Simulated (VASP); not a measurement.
# TiH (P6mm) in VASP: single point with PBE

Aim: the single point of TiH with PBE.

Everything below comes from runs of VASP 6.6.1. Logs are shortened: lines on timing, memory, paths and dates and some standing lists are left out, and cuts for length are marked.

## Step 1: The cell of the first run

Symmetry: P6mm, No. 183, hexagonal system. The conventional cell has a = 2.250 Å, b = 2.250 Å, c = 5.459 Å, α = 90.00°, β = 90.00°, γ = 120.00°. Ti (site symmetry 6mm) has 1 H at 2.24 Å and 6 Ti at 2.25 Å within 3.0 Å. H (site symmetry 6mm) has 1 Ti at 2.24 Å and 6 H at 2.25 Å within 3.0 Å.

## Step 2: Single point, PBE

Contents of INCAR:

```
SYSTEM = TiH
ALGO = Normal
EDIFF = 1E-6
ENCUT = 520
GGA = PE
ISIF = 2
ISMEAR = 0
LASPH = .True.
LCHARG = .False.
LREAL = .False.
LWAVE = .False.
NBANDS = 14
NELM = 80
PREC = Accurate
SIGMA = 0.1
```

Contents of KPOINTS:

```
k-points
0
Gamma
  12 12 4
  0 0 0
```

Contents of POSCAR:

```
TiH
1.0
    2.2502906400      0.0000000000      0.0000000000
   -1.1251453200      1.9488088600      0.0000000000
    0.0000000000      0.0000000000      5.4589447300
Ti H
1 1
Direct
    0.0000000000      0.0000000000      0.4338412700
    0.0000000000      0.0000000000      0.8449620300
```

Potentials or basis: VASP PAW PBE potentials, release 64 (Ti_sv, H).

Command:

```bash
$ cat potpaw_PBE.64/Ti_sv/POTCAR potpaw_PBE.64/H/POTCAR > POTCAR
$ mpirun -np 1 vasp_std > vasp.out
```

OUTCAR:

```text
SYSTEM = TiH
   EDIFF = 1E-6
   ENCUT = 520
   GGA = PE
   ISIF = 2
   ISMEAR = 0
   LASPH = .True.
   LREAL = .False.
   NELM = 80
   PREC = Accurate

 ion  position               nearest neighbor table
   1  0.000  0.000  0.434-
   2  0.000  0.000  0.845-

  LATTYP: Found a hexagonal cell.
 ALAT       =     2.2502906400
 C/A-ratio  =     2.4258842982

  Lattice vectors:

 A1 = (   2.2502906400,   0.0000000000,   0.0000000000)
 A2 = (  -1.1251453200,   1.9488088600,   0.0000000000)
 A3 = (   0.0000000000,   0.0000000000,   5.4589447300)

Analysis of symmetry for initial positions (statically):
=====================================================================
 Subroutine PRICEL returns:
 Original cell was already a primitive cell.

 Routine SETGRP: Setting up the symmetry group for a
 hexagonal supercell.

 Subroutine GETGRP returns: Found 12 space group operations
 (whereof 12 operations were pure point group operations)
 out of a pool of 24 trial point group operations.

The static configuration has the point symmetry C_6v.

Analysis of symmetry for dynamics (positions and initial velocities):
=====================================================================
 Subroutine PRICEL returns:
 Original cell was already a primitive cell.

 Routine SETGRP: Setting up the symmetry group for a
 hexagonal supercell.

 Subroutine GETGRP returns: Found 12 space group operations
 (whereof 12 operations were pure point group operations)
 out of a pool of 24 trial point group operations.

The dynamic configuration has the point symmetry C_6v.

 Subroutine INISYM returns: Found 12 space group operations
 (whereof 12 operations are pure point group operations),
 and found     1 'primitive' translations

----------------------------------------------------------------------------------------

                                     Primitive cell

  volume of cell :      23.9396

  direct lattice vectors                    reciprocal lattice vectors
     2.250290640  0.000000000  0.000000000     0.444387041  0.256566978  0.000000000
    -1.125145320  1.948808860  0.000000000     0.000000000  0.513133956  0.000000000
     0.000000000  0.000000000  5.458944730     0.000000000  0.000000000  0.183185588

  length of vectors
[... 83 lines left out ...]
   LREAL  =      F    real-space projection
   EDIFFG = 0.1E-04   stopping-criterion for IOM
   NSW    =      0    number of steps for IOM
   IBRION =     -1    ionic relax: 0-MD 1-quasi-New 2-CG
   NFREE  =      0    steps in history (QN), initial steepest desc. (CG)
   ISIF   =      2    stress and relaxation
   ISYM   =      2    0-nonsym 1-usesym 2-fastsym
   POTIM  = 0.5000    time-step for ionic-motion
   TEBEG  =    0.0;   TEEND  =   0.0 temperature during run
   PSTRESS=    0.0 pullay stress
   NELECT =      13.0000    total number of electrons
   NUPDOWN=      -1.0000    fix difference up-down
   EMIN   =  10.00;   EMAX   =-10.00  energy-range for DOS
   EFERMI =   0.00;   METHOD = LEGACY
   ISMEAR =     0;   SIGMA  =   0.10  broadening in eV -4-tet -1-fermi 0-gaus
   EFERMI_NEDOS =   21; number of points for ismear=-14 and -15
   IALGO  =     38    algorithm
   IMIX   =      4    mixing-type and parameters
     AMIX     =   0.40;   BMIX     =  1.00
     AMIX_MAG =   1.60;   BMIX_MAG =  1.00
  volume/ion in A,a.u.               =      11.97        80.78
  Fermi-wavevector in a.u.,A,eV,Ry     =   1.335623  2.523961 24.271266  1.783888
  Thomas-Fermi vector in A             =   2.464312
   LORBIT       =      0    0 simple, 1 ext, 2 COOP (PROOUT), +10 PAW based schemes
   GGA     = PE    functional components
   LHFCALC =     F    Hartree Fock is set to
   AEXX    =    0.0000 exact exchange contribution
   IVDW    =     0    specifies the selected vdW correction
   LEPSILON=     F    determine dielectric tensor
   LRPA    =     F    only Hartree local field effects (RPA)
 non-spin polarized calculation
 Gauss-broadening in eV      SIGMA  =   0.10
  energy-cutoff  :      520.00
  volume of cell :       23.94
 maximum number of plane-waves:       660
 NGX is ok and might be reduce to    18
   NGX =  9   NGY =  9   NGZ = 21

 number of electron      13.0000004 magnetization

 Free energy of the ion-electron system (eV)
  ---------------------------------------------------
  ext. energy  EPLUGINS =         0.00000000
  ---------------------------------------------------
  free energy    TOTEN  =        -7.24483137 eV

  energy without entropy =       -7.23111283  energy(sigma->0) =       -7.23797210

 E-fermi :   4.6072     XC(G=0): -10.0868

 val. band max:        4.5477628148   @ k =   0.1667   0.0000   0.2500
 cond. band min:       4.6102279168   @ k =   0.1667   0.0833   0.5000
 fundamental gap:      0.0624651020
 Fermi energy:         4.6072264759

 k-point     1 :       0.0000    0.0000    0.0000
  band No.  band energies     occupation
      1     -51.7710      2.00000
      2     -27.7132      2.00000
      3     -25.5206      2.00000
      4     -25.5206      2.00000
      5      -1.8301      2.00000
      6       2.0732      2.00000
      7       4.9663      0.00000
      8       6.4018      0.00000
      9       6.4018      0.00000
     10       7.3192      0.00000
     11      10.5701      0.00000
     12      10.5701      0.00000
     13      18.6501      0.00000
     14      25.4329      0.00000
[... 377 lines left out ...]
      1     -50.9025      2.00000
      2     -28.6762      2.00000
      3     -27.0981      2.00000
      4     -26.2092      2.00000
      5       1.7195      2.00000
      6       2.2531      2.00000
      7       4.0259      2.00000
      8       7.7161      0.00000
      9       8.9753      0.00000
     10       9.5079      0.00000
     11      10.8805      0.00000
     12      14.1408      0.00000
     13      17.6062      0.00000
     14      21.6570      0.00000

 [... further k-points ...]
[... 5 lines left out ...]
  --------------------------------------------------------------------------------------
  -------------------------------------------------------------------------------------
  Total        6.7081784      6.7081784     -2.7439079      0.0000000      0.0000000      0.0000000
  in kB      448.9506735    448.9506734   -183.6384231      0.0000000      0.0000000      0.0000000
  external PRESSURE =     238.0876413 kB  Pullay stress =       0.0000000 kB

 VOLUME and BASIS-vectors are now :
 -----------------------------------------------------------------------------
  energy-cutoff  :      520.00
  volume of cell :       23.94
      direct lattice vectors                 reciprocal lattice vectors
     2.250290640  0.000000000  0.000000000     0.444387041  0.256566978  0.000000000
    -1.125145320  1.948808860  0.000000000     0.000000000  0.513133956  0.000000000
     0.000000000  0.000000000  5.458944730     0.000000000  0.000000000  0.183185588

 POSITION                                       TOTAL-FORCE (eV/Angst)
 -----------------------------------------------------------------------------------
      0.00000      0.00000      2.36832        -0.000000      0.000000      0.643083
      0.00000      0.00000      4.61260         0.000000     -0.000000     -0.643083
 -----------------------------------------------------------------------------------
    total drift:                               -0.000000     -0.000000      0.000671

  FREE ENERGIE OF THE ION-ELECTRON SYSTEM (eV)
  ---------------------------------------------------
  free  energy   TOTEN  =        -7.2448313736 eV

  energy  without entropy=       -7.2311128288  energy(sigma->0) =       -7.23797210
```

OSZICAR:

```text
N       E                     dE             d eps       ncg     rms          rms(c)
DAV:   1     0.118072292300E+03    0.11807E+03   -0.71146E+03  1596   0.105E+03
DAV:   2     0.224130067590E+01   -0.11583E+03   -0.11005E+03  1692   0.298E+02
DAV:   3    -0.743302120546E+01   -0.96743E+01   -0.91319E+01  2732   0.752E+01
DAV:   4    -0.761607632514E+01   -0.18306E+00   -0.18261E+00  1754   0.106E+01
DAV:   5    -0.761900154290E+01   -0.29252E-02   -0.29251E-02  2160   0.124E+00    0.135E+01
DAV:   6    -0.737283546368E+01    0.24617E+00   -0.15775E+00  1796   0.545E+00    0.762E+00
DAV:   7    -0.737075772297E+01    0.20777E-02   -0.94812E-01  1932   0.799E+00    0.437E+00
DAV:   8    -0.724526140285E+01    0.12550E+00   -0.25263E-01  1982   0.317E+00    0.984E-01
DAV:   9    -0.724428544719E+01    0.97596E-03   -0.27672E-02  1972   0.125E+00    0.362E-01
DAV:  10    -0.724510475301E+01   -0.81931E-03   -0.57527E-03  1692   0.615E-01    0.129E-01
DAV:  11    -0.724484418102E+01    0.26057E-03   -0.43855E-04  1868   0.183E-01    0.473E-02
DAV:  12    -0.724483817167E+01    0.60093E-05   -0.15646E-04  1770   0.924E-02    0.268E-02
DAV:  13    -0.724483143749E+01    0.67342E-05   -0.19750E-05  1896   0.345E-02    0.599E-03
DAV:  14    -0.724483137356E+01    0.63925E-07   -0.12777E-06  1294   0.951E-03
   1 F= -.72448314E+01 E0= -.72379721E+01  d E =-.137185E-01
```

Run time: 16 s. Hardware: 1 thread of Intel Xeon Platinum 8259CL at 2.50GHz (Skylake/Cascade Lake), shared host; peak memory 0.14 GiB.

What came out:

- Free energy: -7.2448 eV
- Pressure: 23.8 GPa
- Largest force: 0.643 eV/Å

Forces on the atoms (eV/Å):
```
Ti   0.000  0.000  0.643
H    0.000  0.000 -0.643
```

Stress tensor (GPa, compression positive):
```
 44.90   0.00   0.00
  0.00  44.90   0.00
  0.00   0.00 -18.36
```

Levels at points of the mesh, in eV from the Fermi level:
```csv
k point,band 3,band 4,band 5,band 6,band 7,band 8,band 9,band 10
"(0.00, 0.00, 0.00)",-30.13,-30.13,-6.44,-2.53,0.36,1.79,1.79,2.71
"(0.50, 0.00, 0.00)",-31.49,-31.03,-3.35,-1.90,0.03,4.58,5.01,5.77
"(0.00, 0.00, 0.50)",-30.13,-30.13,-6.02,-3.04,-1.04,1.79,1.79,5.54
"(0.50, 0.00, 0.50)",-31.49,-31.03,-3.34,-1.96,0.32,3.97,4.58,6.84
```
